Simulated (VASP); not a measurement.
# SrAlO (Pmc2_1) in VASP: single point with PBE

Aim: the single point of SrAlO with PBE.

Everything below comes from runs of VASP 6.6.1. Logs are shortened: lines on timing, memory, paths and dates and some standing lists are left out, and cuts for length are marked.

**1. The cell of the first run**

It takes space group Pmc2_1 (No. 26, orthorhombic). Conventional cell: a = 3.222 Å, b = 7.469 Å, c = 9.828 Å, α = 90.00°, β = 90.00°, γ = 90.00°. Sr (site symmetry m) has 3 O at 2.63 to 3.44 Å and 6 Al at 3.15 to 3.54 Å and 2 Sr at 3.22 Å within 3.6 Å. Within 3.5 Å of Sr (site symmetry m) lie 4 O at 2.60 to 3.35 Å and 2 Sr at 3.22 Å and 6 Al at 3.31 to 3.46 Å. Al (site symmetry m) has 3 O at 1.88 to 1.98 Å within 2.5 Å. Al (site symmetry m) has 2 O at 2.11 Å within 2.8 Å. O (site symmetry m) has 2 Al at 1.98 Å and 3 Sr at 2.60 to 2.63 Å within 2.7 Å. O (site symmetry m) has 3 Al at 1.88 to 2.11 Å within 2.5 Å.

**2. Single point, PBE**

File INCAR:

```
SYSTEM = SrAlO
  PREC = Accurate
  ENCUT = 600
  EDIFF = 1E-6
  ISMEAR = 0
  SIGMA = 0.1
  LREAL = .FALSE.
  LASPH = .TRUE.
  NELM = 120
  ALGO = Normal
  ISIF = 2
  LWAVE = .FALSE.
  LCHARG = .FALSE.
  GGA = PE
  NBANDS = 50
  GGA_COMPAT = .FALSE.
```

File KPOINTS:

```
Automatic mesh
0
G
  6 4 2
  0 0 0
```

File POSCAR:

```
SrAlO
1.0
    3.2224867916      0.0000000000      0.0000000000
    0.0000000000      7.4691873303      0.0000000000
    0.0000000000      0.0000000000      9.8275413744
Sr Al O
4 4 4
Direct
    0.5000000000      0.7357454941      0.3026906454
    0.0000000000      0.2183701833      0.2028881852
    0.0000000000      0.7816298167      0.7028881852
    0.5000000000      0.2642545059      0.8026906454
    0.5000000000      0.0730063119      0.4946445571
    0.0000000000      0.4225271950      0.5055529636
    0.0000000000      0.5774728050      0.0055529636
    0.5000000000      0.9269936881      0.9946445571
    0.0000000000      0.9837423535      0.3988545116
    0.5000000000      0.2962379359      0.4060683866
    0.5000000000      0.7037620641      0.9060683866
    0.0000000000      0.0162576465      0.8988545116
```

Potentials or basis: VASP PAW PBE potentials, release 64 (Sr_sv, Al, O).

Started as:

```sh
$ cat potpaw_PBE.64/Sr_sv/POTCAR potpaw_PBE.64/Al/POTCAR potpaw_PBE.64/O/POTCAR > POTCAR
$ mpirun -np 1 vasp_std > vasp.out
```

OUTCAR:

```text
SYSTEM = SrAlO
   PREC = Accurate
   ENCUT = 600
   EDIFF = 1E-6
   ISMEAR = 0
   LREAL = .FALSE.
   LASPH = .TRUE.
   NELM = 120
   ISIF = 2
   GGA = PE

 ion  position               nearest neighbor table
   1  0.500  0.736  0.303-   9 2.63   9 2.63   5 3.15   8 3.35  10 3.44   6 3.47   6 3.47   7 3.54
                             7 3.54   2 4.07   2 4.07   3 4.26   3 4.26   2 4.30   2 4.30
   2  0.000  0.218  0.203-   9 2.60  10 2.63  10 2.63   7 3.31   6 3.34  12 3.35   8 3.39   8 3.39
                             5 3.46   5 3.46   1 4.07   1 4.07   4 4.26   4 4.26   1 4.30   1 4.30
   3  0.000  0.782  0.703-  12 2.60  11 2.63  11 2.63   6 3.31   7 3.34   9 3.35   5 3.39   5 3.39
                             8 3.46   8 3.46   4 4.07   4 4.07   1 4.26   1 4.26   4 4.30   4 4.30
   4  0.500  0.264  0.803-  12 2.63  12 2.63   8 3.15   5 3.35  11 3.44   7 3.47   7 3.47   6 3.54
                             6 3.54   3 4.07   3 4.07   2 4.26   2 4.26   3 4.30   3 4.30
   5  0.500  0.073  0.495-  10 1.88   9 1.98   9 1.98   6 3.07   6 3.07   1 3.15   4 3.35   3 3.39
                             3 3.39   2 3.46   2 3.46
   6  0.000  0.423  0.506-  10 2.11  10 2.11   5 3.07   5 3.07   3 3.31   2 3.34   1 3.47   1 3.47
                             4 3.54   4 3.54
   7  0.000  0.577  0.006-  11 2.11  11 2.11   8 3.07   8 3.07   2 3.31   3 3.34   4 3.47   4 3.47
                             1 3.54   1 3.54
   8  0.500  0.927  0.995-  11 1.88  12 1.98  12 1.98   7 3.07   7 3.07   4 3.15   1 3.35   2 3.39
                             2 3.39   3 3.46   3 3.46
   9  0.000  0.984  0.399-   5 1.98   5 1.98   2 2.60   1 2.63   1 2.63   3 3.35
  10  0.500  0.296  0.406-   5 1.88   6 2.11   6 2.11   2 2.63   2 2.63   1 3.44
  11  0.500  0.704  0.906-   8 1.88   7 2.11   7 2.11   3 2.63   3 2.63   4 3.44
  12  0.000  0.016  0.899-   8 1.98   8 1.98   3 2.60   4 2.63   4 2.63   2 3.35

  LATTYP: Found a simple orthorhombic cell.
 ALAT       =     3.2224867916
 B/A-ratio  =     2.3178333422
 C/A-ratio  =     3.0496762314

  Lattice vectors:

 A1 = (   3.2224867916,   0.0000000000,   0.0000000000)
 A2 = (   0.0000000000,   7.4691873303,   0.0000000000)
 A3 = (   0.0000000000,   0.0000000000,   9.8275413744)

Analysis of symmetry for initial positions (statically):
=====================================================================
 Subroutine PRICEL returns:
 Original cell was already a primitive cell.

 Routine SETGRP: Setting up the symmetry group for a
 simple orthorhombic supercell.

 Subroutine GETGRP returns: Found  4 space group operations
 (whereof  2 operations were pure point group operations)
 out of a pool of  8 trial point group operations.

The static configuration has the point symmetry C_1h.
 The point group associated with its full space group is C_2v.

Analysis of symmetry for dynamics (positions and initial velocities):
=====================================================================
 Subroutine PRICEL returns:
 Original cell was already a primitive cell.

 Routine SETGRP: Setting up the symmetry group for a
 simple orthorhombic supercell.

 Subroutine GETGRP returns: Found  4 space group operations
 (whereof  2 operations were pure point group operations)
 out of a pool of  8 trial point group operations.

The dynamic configuration has the point symmetry C_1h.
 The point group associated with its full space group is C_2v.

 Subroutine INISYM returns: Found  4 space group operations
 (whereof  2 operations are pure point group operations),
 and found     1 'primitive' translations

----------------------------------------------------------------------------------------

                                     Primitive cell

  volume of cell :     236.5426

  direct lattice vectors                    reciprocal lattice vectors
     3.222486792  0.000000000  0.000000000     0.310319348  0.000000000  0.000000000
     0.000000000  7.469187330  0.000000000     0.000000000  0.133883374  0.000000000
     0.000000000  0.000000000  9.827541374     0.000000000  0.000000000  0.101754850

  length of vectors
     3.222486792  7.469187330  9.827541374     0.310319348  0.133883374  0.101754850

  position of ions in fractional coordinates (direct lattice)
     0.500000000  0.735745494  0.302690645
     0.000000000  0.218370183  0.202888185
     0.000000000  0.781629817  0.702888185
     0.500000000  0.264254506  0.802690645
     0.500000000  0.073006312  0.494644557
[... 35 lines left out ...]
     0.000000000  0.033470843  0.000000000     0.000000000  0.250000000  0.000000000
     0.000000000  0.000000000  0.050877425     0.000000000  0.000000000  0.500000000

  Length of vectors
     0.051719891  0.033470843  0.050877425

  Shift w.r.t. Gamma in fractional coordinates (k-lattice)
     0.000000000  0.000000000  0.000000000

 Subroutine IBZKPT returns following result:
 ===========================================

 Found     24 irreducible k-points:

 Following reciprocal coordinates:
            Coordinates               Weight
  0.000000  0.000000  0.000000      1.000000
  0.166667  0.000000  0.000000      2.000000
  0.333333  0.000000  0.000000      2.000000
  0.500000  0.000000  0.000000      1.000000
  0.000000  0.250000  0.000000      2.000000
  0.166667  0.250000  0.000000      4.000000
[... 16 lines left out ...]
  0.333333  0.500000  0.500000      2.000000
  0.500000  0.500000  0.500000      1.000000
   k-points           NKPTS =     24   k-points in BZ     NKDIM =     24   number of bands    NBANDS=     50
   number of dos      NEDOS =    301   number of ions     NIONS =     12
   total plane-waves  NPLWV = 134400
   dimension x,y,z NGX =    28 NGY =   60 NGZ =   80
   dimension x,y,z NGXF=    56 NGYF=  120 NGZF=  160
   ions per type =               4   4   4
   NGX,Y,Z   is equivalent  to a cutoff of  14.45, 13.35, 13.53 a.u.
   NGXF,Y,Z  is equivalent  to a cutoff of  28.89, 26.71, 27.07 a.u.
 SYSTEM =  SrAlO
   PREC   = accura    normal or accurate (medium, high low for compatibility)
   ISTART =      0    job   : 0-new  1-cont  2-samecut
   ICHARG =      2    charge: 1-file 2-atom 10-const
   ISPIN  =      1    spin polarized calculation?
   LNONCOLLINEAR =      F non collinear calculations
   LSORBIT =      F    spin-orbit coupling
   LASPH  =      T    aspherical Exc in radial PAW
   ENCUT  =  600.0 eV  44.10 Ry    6.64 a.u.   6.44 14.92 19.63*2*pi/ulx,y,z
   NELM   =    120;   NELMIN=  2; NELMDL= -5     # of ELM steps
   EDIFF  = 0.1E-05   stopping-criterion for ELM
   LREAL  =      F    real-space projection
   EDIFFG = 0.1E-04   stopping-criterion for IOM
   NSW    =      0    number of steps for IOM
   IBRION =     -1    ionic relax: 0-MD 1-quasi-New 2-CG
   NFREE  =      0    steps in history (QN), initial steepest desc. (CG)
   ISIF   =      2    stress and relaxation
   ISYM   =      2    0-nonsym 1-usesym 2-fastsym
   POTIM  = 0.5000    time-step for ionic-motion
   TEBEG  =    0.0;   TEEND  =   0.0 temperature during run
   PSTRESS=    0.0 pullay stress
   NELECT =      76.0000    total number of electrons
   NUPDOWN=      -1.0000    fix difference up-down
   EMIN   =  10.00;   EMAX   =-10.00  energy-range for DOS
   EFERMI =   0.00;   METHOD = LEGACY
   ISMEAR =     0;   SIGMA  =   0.10  broadening in eV -4-tet -1-fermi 0-gaus
   EFERMI_NEDOS =   21; number of points for ismear=-14 and -15
   IALGO  =     38    algorithm
   IMIX   =      4    mixing-type and parameters
     AMIX     =   0.40;   BMIX     =  1.00
     AMIX_MAG =   1.60;   BMIX_MAG =  1.00
  volume/ion in A,a.u.               =      19.71       133.02
  Fermi-wavevector in a.u.,A,eV,Ry     =   1.121268  2.118890 17.105826  1.257243
  Thomas-Fermi vector in A             =   2.257921
   LORBIT       =      0    0 simple, 1 ext, 2 COOP (PROOUT), +10 PAW based schemes
   GGA     = PE    functional components
   LHFCALC =     F    Hartree Fock is set to
   AEXX    =    0.0000 exact exchange contribution
   IVDW    =     0    specifies the selected vdW correction
   LEPSILON=     F    determine dielectric tensor
   LRPA    =     F    only Hartree local field effects (RPA)
 non-spin polarized calculation
 Gauss-broadening in eV      SIGMA  =   0.10
  energy-cutoff  :      600.00
  volume of cell :      236.54
 maximum number of plane-waves:      7928
 NGX is ok and might be reduce to    28
   NGX = 13   NGY = 29   NGZ = 39

 number of electron      75.9999994 magnetization

 Free energy of the ion-electron system (eV)
  ---------------------------------------------------
  ext. energy  EPLUGINS =         0.00000000
  ---------------------------------------------------
  free energy    TOTEN  =       -58.81602890 eV

  energy without entropy =      -58.77839780  energy(sigma->0) =      -58.79721335

 E-fermi :   4.6543     XC(G=0):  -9.4586

 val. band max:        4.6443664615   @ k =   0.3333   0.2500   0.0000
 cond. band min:       4.6874223687   @ k =   0.5000   0.2500   0.0000
 fundamental gap:      0.0430559072
 Fermi energy:         4.6543327382

 k-point     1 :       0.0000    0.0000    0.0000
  band No.  band energies     occupation
      1     -31.2369      2.00000
      2     -31.2364      2.00000
      3     -30.9511      2.00000
      4     -30.9509      2.00000
      5     -15.7692      2.00000
      6     -15.7202      2.00000
[... 1261 lines left out ...]
     49       8.6262      0.00000
     50       8.6329      0.00000

------------------------ aborting loop because EDIFF is reached ----------------------------------------

  FORCE on cell =-STRESS in cart. coord.  units (eV):
  Direction    XX          YY          ZZ          XY          YZ          ZX
  --------------------------------------------------------------------------------------
  -------------------------------------------------------------------------------------
  Total       -0.0933782      0.2791185     -0.1520859      0.0000000      0.0000000      0.0000000
  in kB       -0.6324799      1.8905571     -1.0301254      0.0000000      0.0000000      0.0000000
  external PRESSURE =       0.0759839 kB  Pullay stress =       0.0000000 kB

 VOLUME and BASIS-vectors are now :
 -----------------------------------------------------------------------------
  energy-cutoff  :      600.00
  volume of cell :      236.54
      direct lattice vectors                 reciprocal lattice vectors
     3.222486792  0.000000000  0.000000000     0.310319348  0.000000000  0.000000000
     0.000000000  7.469187330  0.000000000     0.000000000  0.133883374  0.000000000
     0.000000000  0.000000000  9.827541374     0.000000000  0.000000000  0.101754850

 POSITION                                       TOTAL-FORCE (eV/Angst)
 -----------------------------------------------------------------------------------
      1.61124      5.49542      2.97470         0.000000     -0.031513     -0.007461
      0.00000      1.63105      1.99389         0.000000      0.019167     -0.044264
      0.00000      5.83814      6.90766         0.000000     -0.019167     -0.044264
      1.61124      1.97377      7.88848         0.000000      0.031513     -0.007461
      1.61124      0.54530      4.86114         0.000000     -0.008959     -0.012023
      0.00000      3.15593      4.96834         0.000000      0.029640      0.005072
      0.00000      4.31325      0.05457         0.000000     -0.029640      0.005072
      1.61124      6.92389      9.77491         0.000000      0.008959     -0.012023
      0.00000      7.34776      3.91976         0.000000      0.030636      0.017179
      1.61124      2.21266      3.99065         0.000000     -0.016765      0.041498
      1.61124      5.25653      8.90442         0.000000      0.016765      0.041498
      0.00000      0.12143      8.83353         0.000000     -0.030636      0.017179
 -----------------------------------------------------------------------------------
    total drift:                                0.000000     -0.000000      0.000313

  FREE ENERGIE OF THE ION-ELECTRON SYSTEM (eV)
  ---------------------------------------------------
  free  energy   TOTEN  =       -58.8160289022 eV

  energy  without entropy=      -58.7783977950  energy(sigma->0) =      -58.79721335
```

Wall time 4.8 min (1 thread of Oxide Virtual Turin-like, shared host); peak memory 0.5 GiB.

What came out:

| Quantity | Value |
| --- | --- |
| Free energy | -58.8160 eV |
| Pressure | 0.0 GPa |
| Largest force | 0.048 eV/Å |
| Band gap on the k mesh | zero (bands 38 and 39 overlap by 0.42 eV) |

Forces on the atoms (eV/Å):
```
Sr   0.000 -0.032 -0.007
Sr   0.000  0.019 -0.044
Sr   0.000 -0.019 -0.044
Sr   0.000  0.032 -0.007
Al   0.000 -0.009 -0.012
Al   0.000  0.030  0.005
Al   0.000 -0.030  0.005
Al   0.000  0.009 -0.012
O    0.000  0.031  0.017
O    0.000 -0.017  0.041
O    0.000  0.017  0.041
O    0.000 -0.031  0.017
```

The gap in the log of VASP goes by the Fermi energy; the results here count the filled bands.